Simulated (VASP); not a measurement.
# Zr4InAs3 (Amm2) in VASP: single point with PBE

Aim: the single point of Zr4InAs3 with PBE.

Everything below comes from runs of VASP 6.6.1. Logs are shortened: lines on timing, memory, paths and dates and some standing lists are left out, and cuts for length are marked.

## (1) The cell of the first run

Symmetry: Amm2, No. 38, orthorhombic system. Conventional cell: a = 5.862 Å, b = 8.501 Å, c = 6.882 Å, α = 90.00°, β = 90.00°, γ = 90.00°. Within 3.9 Å of Zr (site symmetry m) lie 4 As at 2.83 to 2.94 Å and 7 Zr at 3.16 to 3.57 Å and 2 In at 3.82 Å. Zr (site symmetry m) has 5 As at 2.78 to 3.21 Å and 6 Zr at 2.88 to 3.23 Å and 1 In at 3.19 Å within 3.7 Å. In (site symmetry mm2) has 6 As at 2.68 to 2.97 Å and 2 Zr at 3.19 Å within 3.5 Å. Within 3.6 Å of As (site symmetry m) lie 2 In at 2.68 to 2.86 Å and 6 Zr at 2.94 to 3.21 Å and 3 As at 3.52 Å. Within 3.7 Å of As (site symmetry mm2) lie 6 Zr at 2.78 to 2.84 Å and 2 In at 2.97 Å.

The cell was generated, and may not be a known phase.

## (2) Single point, PBE

Contents of INCAR:

```
PREC = Accurate ; ENCUT = 500
EDIFF = 1E-6 ; ISMEAR = 0
SIGMA = 0.2 ; LREAL = F
LASPH = T ; NELM = 120
ALGO = Normal ; ISIF = 2
LWAVE = F ; LCHARG = T
GGA = PE ; LELF = T
LVHAR = T ; NBANDS = 48
GGA_COMPAT = F
```

Contents of KPOINTS:

```
regular mesh
0
Gamma
  2 4 4
```

Contents of POSCAR:

```
Zr4InAs3
1.0
    5.8623037578      0.0000000000      0.0000000000
    0.0000000000      4.2506492794      3.4408437908
    0.0000000000     -4.2506492794      3.4408437908
Zr In As
4 1 3
Direct
    0.0000000000      0.5214755648      0.1319999859
    0.0000000000      0.1319999859      0.5214755648
    0.7457081363      0.6516683712      0.6516683712
    0.2542918637      0.6516683712      0.6516683712
    0.5000000000      1.0657087321      1.0657087321
    0.5000000000      0.5672599080      0.1528753352
    0.5000000000      0.1528753352      0.5672599080
    0.0000000000      0.9921548815      0.9921548815
```

Potentials or basis: VASP PAW PBE potentials, release 64 (Zr_sv, In_d, As).

Run with:

```console
$ cat potpaw_PBE.64/Zr_sv/POTCAR potpaw_PBE.64/In_d/POTCAR potpaw_PBE.64/As/POTCAR > POTCAR
$ mpirun -np 1 vasp_std > vasp.out
```

OUTCAR:

```text
PREC = Accurate
   ENCUT = 500
   EDIFF = 1E-6
   ISMEAR = 0
   LREAL = F
   LASPH = T
   NELM = 120
   ISIF = 2
   GGA = PE

 ion  position               nearest neighbor table
   1  0.000  0.521  0.132-   8 2.83   8 2.84   6 2.94   6 2.94   3 3.16   4 3.16   3 3.23   4 3.23
                             2 3.31   2 3.57   2 3.57   5 3.82   5 3.82
   2  0.000  0.132  0.521-   8 2.83   8 2.84   7 2.94   7 2.94   3 3.16   4 3.16   3 3.23   4 3.23
                             1 3.31   1 3.57   1 3.57   5 3.82   5 3.82
   3  0.746  0.652  0.652-   8 2.78   4 2.88   4 2.98   7 3.03   6 3.03   1 3.16   2 3.16   5 3.19
                             6 3.21   7 3.21   2 3.23   1 3.23
   4  0.254  0.652  0.652-   8 2.78   3 2.88   3 2.98   6 3.03   7 3.03   2 3.16   1 3.16   5 3.19
                             7 3.21   6 3.21   1 3.23   2 3.23
   5  0.500  0.066  0.066-   6 2.68   7 2.68   6 2.86   7 2.86   8 2.97   8 2.97   3 3.19   4 3.19
                             1 3.82   1 3.82   2 3.82   2 3.82
   6  0.500  0.567  0.153-   5 2.68   5 2.86   1 2.94   1 2.94   4 3.03   3 3.03   3 3.21   4 3.21

   7  0.500  0.153  0.567-   5 2.68   5 2.86   2 2.94   2 2.94   4 3.03   3 3.03   4 3.21   3 3.21

   8  0.000  0.992  0.992-   3 2.78   4 2.78   1 2.83   2 2.83   1 2.84   2 2.84   5 2.97   5 2.97

  LATTYP: Found a base centered orthorhombic cell.
 ALAT       =     6.8816875816
 B/A-ratio  =     1.2353508435
 C/A-ratio  =     0.8518700810

  Lattice vectors:

 A1 = (   0.0000000000,   4.2506492794,   3.4408437908)
 A2 = (   0.0000000000,  -4.2506492794,   3.4408437908)
 A3 = (   5.8623037578,   0.0000000000,   0.0000000000)

Analysis of symmetry for initial positions (statically):
=====================================================================
 Subroutine PRICEL returns:
 Original cell was already a primitive cell.

 Routine SETGRP: Setting up the symmetry group for a
 base centered orthorhombic supercell.

 Subroutine GETGRP returns: Found  4 space group operations
 (whereof  4 operations were pure point group operations)
 out of a pool of  8 trial point group operations.

The static configuration has the point symmetry C_2v.

Analysis of symmetry for dynamics (positions and initial velocities):
=====================================================================
 Subroutine PRICEL returns:
 Original cell was already a primitive cell.

 Routine SETGRP: Setting up the symmetry group for a
 base centered orthorhombic supercell.

 Subroutine GETGRP returns: Found  4 space group operations
 (whereof  4 operations were pure point group operations)
 out of a pool of  8 trial point group operations.

The dynamic configuration has the point symmetry C_2v.

 Subroutine INISYM returns: Found  4 space group operations
 (whereof  4 operations are pure point group operations),
 and found     1 'primitive' translations

----------------------------------------------------------------------------------------

                                     Primitive cell

  volume of cell :     171.4820

  direct lattice vectors                    reciprocal lattice vectors
     5.862303758  0.000000000  0.000000000     0.170581403  0.000000000  0.000000000
     0.000000000  4.250649279  3.440843791     0.000000000  0.117629088  0.145313194
     0.000000000 -4.250649279  3.440843791     0.000000000 -0.117629088  0.145313194

  length of vectors
     5.862303758  5.468768169  5.468768169     0.170581403  0.186955949  0.186955949

  position of ions in fractional coordinates (direct lattice)
     0.000000000  0.521475565  0.131999986
     0.000000000  0.131999986  0.521475565
     0.745708136  0.651668371  0.651668371
     0.254291864  0.651668371  0.651668371
     0.500000000  0.065708732  0.065708732
     0.500000000  0.567259908  0.152875335
     0.500000000  0.152875335  0.567259908
     0.000000000  0.992154881  0.992154881

  ion indices of the primitive-cell ions
   primitive index   ion index
                 1           1
                 2           2
                 3           3
                 4           4
                 5           5
                 6           6
                 7           7
                 8           8

----------------------------------------------------------------------------------------

 KPOINTS: regular mesh

Automatic generation of k-mesh.
 Grid dimensions read from file:
 generate k-points for:    2    4    4

 Generating k-lattice:

  Cartesian coordinates                     Fractional coordinates (reciprocal lattice)
     0.085290702  0.000000000  0.000000000     0.500000000  0.000000000  0.000000000
     0.000000000  0.029407272  0.036328298     0.000000000  0.250000000  0.000000000
     0.000000000 -0.029407272  0.036328298     0.000000000  0.000000000  0.250000000

  Length of vectors
     0.085290702  0.046738987  0.046738987

  Shift w.r.t. Gamma in fractional coordinates (k-lattice)
     0.000000000  0.000000000  0.000000000

 Subroutine IBZKPT returns following result:
 ===========================================

 Found     14 irreducible k-points:

 Following reciprocal coordinates:
            Coordinates               Weight
  0.000000  0.000000  0.000000      1.000000
  0.500000  0.000000  0.000000      1.000000
  0.000000  0.250000  0.000000      4.000000
  0.500000  0.250000  0.000000      4.000000
  0.000000  0.500000  0.000000      2.000000
  0.500000  0.500000  0.000000      2.000000
  0.000000  0.250000  0.250000      2.000000
  0.500000  0.250000  0.250000      2.000000
  0.000000  0.500000  0.250000      4.000000
  0.500000  0.500000  0.250000      4.000000
  0.000000 -0.250000  0.250000      2.000000
  0.500000 -0.250000  0.250000      2.000000
  0.000000  0.500000  0.500000      1.000000
  0.500000  0.500000  0.500000      1.000000
   k-points           NKPTS =     14   k-points in BZ     NKDIM =     14   number of bands    NBANDS=     48
   number of dos      NEDOS =    301   number of ions     NIONS =      8
   total plane-waves  NPLWV =  76800
   dimension x,y,z NGX =    48 NGY =   40 NGZ =   40
   dimension x,y,z NGXF=    96 NGYF=   80 NGZF=   80
   ions per type =               4   1   3
   NGX,Y,Z   is equivalent  to a cutoff of  13.61, 12.16, 12.16 a.u.
   NGXF,Y,Z  is equivalent  to a cutoff of  27.22, 24.32, 24.32 a.u.
 SYSTEM =  unknown system
   PREC   = accura    normal or accurate (medium, high low for compatibility)
   ISTART =      0    job   : 0-new  1-cont  2-samecut
   ICHARG =      2    charge: 1-file 2-atom 10-const
   ISPIN  =      1    spin polarized calculation?
   LNONCOLLINEAR =      F non collinear calculations
   LSORBIT =      F    spin-orbit coupling
   LASPH  =      T    aspherical Exc in radial PAW
   ENCUT  =  500.0 eV  36.75 Ry    6.06 a.u.  10.69  9.97  9.97*2*pi/ulx,y,z
   NELM   =    120;   NELMIN=  2; NELMDL= -5     # of ELM steps
   EDIFF  = 0.1E-05   stopping-criterion for ELM
   LREAL  =      F    real-space projection
   EDIFFG = 0.1E-04   stopping-criterion for IOM
   NSW    =      0    number of steps for IOM
   IBRION =     -1    ionic relax: 0-MD 1-quasi-New 2-CG
   NFREE  =      0    steps in history (QN), initial steepest desc. (CG)
   ISIF   =      2    stress and relaxation
   ISYM   =      2    0-nonsym 1-usesym 2-fastsym
   POTIM  = 0.5000    time-step for ionic-motion
   TEBEG  =    0.0;   TEEND  =   0.0 temperature during run
   PSTRESS=    0.0 pullay stress
   NELECT =      76.0000    total number of electrons
   NUPDOWN=      -1.0000    fix difference up-down
   EMIN   =  10.00;   EMAX   =-10.00  energy-range for DOS
   EFERMI =   0.00;   METHOD = LEGACY
   ISMEAR =     0;   SIGMA  =   0.20  broadening in eV -4-tet -1-fermi 0-gaus
   EFERMI_NEDOS =   21; number of points for ismear=-14 and -15
   IALGO  =     38    algorithm
   IMIX   =      4    mixing-type and parameters
     AMIX     =   0.40;   BMIX     =  1.00
     AMIX_MAG =   1.60;   BMIX_MAG =  1.00
  volume/ion in A,a.u.               =      21.44       144.65
  Fermi-wavevector in a.u.,A,eV,Ry     =   1.248168  2.358696 21.196847  1.557924
  Thomas-Fermi vector in A             =   2.382267
   LORBIT       =      0    0 simple, 1 ext, 2 COOP (PROOUT), +10 PAW based schemes
   GGA     = PE    functional components
   LHFCALC =     F    Hartree Fock is set to
   AEXX    =    0.0000 exact exchange contribution
   IVDW    =     0    specifies the selected vdW correction
   LEPSILON=     F    determine dielectric tensor
   LRPA    =     F    only Hartree local field effects (RPA)
 non-spin polarized calculation
 Gauss-broadening in eV      SIGMA  =   0.20
  energy-cutoff  :      500.00
  volume of cell :      171.48
 maximum number of plane-waves:      4380
 NGX is ok and might be reduce to    48

 number of electron      75.9999997 magnetization

 Free energy of the ion-electron system (eV)
  ---------------------------------------------------
  ext. energy  EPLUGINS =         0.00000000
  ---------------------------------------------------
  free energy    TOTEN  =       -54.14792659 eV

  energy without entropy =      -54.01666497  energy(sigma->0) =      -54.08229578

 E-fermi :   8.2238     XC(G=0): -10.9220

 val. band max:        8.2100362722   @ k =   0.5000  -0.2500   0.2500
 cond. band min:       8.2467141486   @ k =   0.0000   0.5000   0.2500
 fundamental gap:      0.0366778764
 Fermi energy:         8.2237744342

 k-point     1 :       0.0000    0.0000    0.0000
  band No.  band energies     occupation
      1     -40.8185      2.00000
      2     -40.7779      2.00000
      3     -40.6248      2.00000
      4     -40.5058      2.00000
      5     -19.2077      2.00000
      6     -19.0163      2.00000
[... 40 lines left out ...]
     47      10.9704      0.00000
     48      11.1611      0.00000

 k-point     2 :       0.5000    0.0000    0.0000
  band No.  band energies     occupation
      1     -40.8148      2.00000
      2     -40.7780      2.00000
      3     -40.5864      2.00000
      4     -40.5489      2.00000
      5     -19.0205      2.00000
      6     -18.9828      2.00000
[... 40 lines left out ...]
     47      10.7038      0.00000
     48      10.8365      0.00000

 k-point     3 :       0.0000    0.2500    0.0000
  band No.  band energies     occupation
      1     -40.8126      2.00000
      2     -40.7811      2.00000
      3     -40.6276      2.00000
      4     -40.5057      2.00000
      5     -19.2236      2.00000
      6     -19.0303      2.00000
[... 40 lines left out ...]
     47      11.0830      0.00000
     48      11.1398      0.00000

 k-point     4 :       0.5000    0.2500    0.0000
  band No.  band energies     occupation
      1     -40.8098      2.00000
      2     -40.7810      2.00000
      3     -40.5864      2.00000
      4     -40.5511      2.00000
      5     -19.0211      2.00000
      6     -18.9925      2.00000
[... 448 lines left out ...]
     47      11.1163      0.00000
     48      11.3254      0.00000

 k-point    13 :       0.0000    0.5000    0.5000
  band No.  band energies     occupation
      1     -40.7937      2.00000
      2     -40.7903      2.00000
      3     -40.6377      2.00000
      4     -40.5057      2.00000
      5     -19.2765      2.00000
      6     -19.0707      2.00000
[... 40 lines left out ...]
     47      10.6172      0.00000
     48      11.1219      0.00000

 k-point    14 :       0.5000    0.5000    0.5000
  band No.  band energies     occupation
      1     -40.7937      2.00000
      2     -40.7903      2.00000
      3     -40.5863      2.00000
      4     -40.5583      2.00000
      5     -19.0678      2.00000
      6     -19.0096      2.00000
[... 40 lines left out ...]
     47      10.8185      0.00000
     48      10.9709      0.00000

------------------------ aborting loop because EDIFF is reached ----------------------------------------

  FORCE on cell =-STRESS in cart. coord.  units (eV):
  Direction    XX          YY          ZZ          XY          YZ          ZX
  --------------------------------------------------------------------------------------
  -------------------------------------------------------------------------------------
  Total        0.2187225      0.3001353      0.3770839      0.0000000      0.0000000      0.0000000
  in kB        2.0435506      2.8042004      3.5231408      0.0000000      0.0000000      0.0000000
  external PRESSURE =       2.7902973 kB  Pullay stress =       0.0000000 kB

 VOLUME and BASIS-vectors are now :
 -----------------------------------------------------------------------------
  energy-cutoff  :      500.00
  volume of cell :      171.48
      direct lattice vectors                 reciprocal lattice vectors
     5.862303758  0.000000000  0.000000000     0.170581403  0.000000000  0.000000000
     0.000000000  4.250649279  3.440843791     0.000000000  0.117629088  0.145313194
     0.000000000 -4.250649279  3.440843791     0.000000000 -0.117629088  0.145313194

 POSITION                                       TOTAL-FORCE (eV/Angst)
 -----------------------------------------------------------------------------------
      0.00000      1.65552      2.24851         0.000000     -0.038467     -0.012095
      0.00000     -1.65552      2.24851         0.000000      0.038467     -0.012095
      4.37157      0.00000      4.48458         0.050622      0.000000     -0.007062
      1.49074      0.00000      4.48458        -0.050622      0.000000     -0.007062
      2.93115      0.00000      0.45219         0.000000      0.000000     -0.011629
      2.93115      1.76140      2.47787         0.000000      0.028365      0.004492
      2.93115     -1.76140      2.47787         0.000000     -0.028365      0.004492
      0.00000      0.00000      6.82770         0.000000      0.000000      0.040960
 -----------------------------------------------------------------------------------
    total drift:                                0.000000     -0.000001     -0.000774

  FREE ENERGIE OF THE ION-ELECTRON SYSTEM (eV)
  ---------------------------------------------------
  free  energy   TOTEN  =       -54.1479265863 eV

  energy  without entropy=      -54.0166649724  energy(sigma->0) =      -54.08229578
```

It took 3.3 min on 1 thread of Intel Xeon (Emerald Rapids), shared host; peak memory 0.31 GiB.

What came out:

* Free energy: -54.1479 eV
* Pressure: 0.3 GPa
* Largest force: 0.051 eV/Å
* Band gap on the k mesh: zero (bands 38 and 39 overlap by 0.52 eV)

Forces on the atoms (eV/Å):
```
Zr   0.000 -0.038 -0.012
Zr   0.000  0.038 -0.012
Zr   0.051  0.000 -0.007
Zr  -0.051  0.000 -0.007
In   0.000  0.000 -0.012
As   0.000  0.028  0.004
As   0.000 -0.028  0.004
As   0.000  0.000  0.041
```

Stress tensor (GPa, compression positive):
```
0.20 0.00 0.00
0.00 0.28 0.00
0.00 0.00 0.35
```

Levels at points of the mesh, in eV from the Fermi level:
```csv
k point,band 35,band 36,band 37,band 38,band 39,band 40,band 41,band 42
"(0.00, 0.00, 0.00)",-0.90,-0.69,-0.54,-0.24,-0.20,-0.12,0.96,1.01
"(0.50, 0.00, 0.00)",-0.70,-0.66,-0.36,0.27,0.39,1.06,1.10,1.47
"(0.00, 0.50, 0.00)",-1.32,-0.95,-0.37,-0.32,-0.24,0.76,0.76,1.02
"(0.50, 0.50, 0.00)",-1.13,-0.34,-0.09,0.05,0.45,0.45,0.98,1.43
"(0.00, 0.50, 0.50)",-1.11,-1.00,-0.23,-0.15,0.07,0.92,0.94,1.42
"(0.50, 0.50, 0.50)",-0.70,-0.30,-0.23,-0.08,-0.05,0.66,0.84,1.19
```

Caveat: the k points lie up to 0.54 Å⁻¹ apart, too coarse for converged energies and pressures of a metal; spin-orbit coupling is left out, which moves the levels of the heavy elements.

The gap in the log of VASP goes by the Fermi energy; the results here count the filled bands.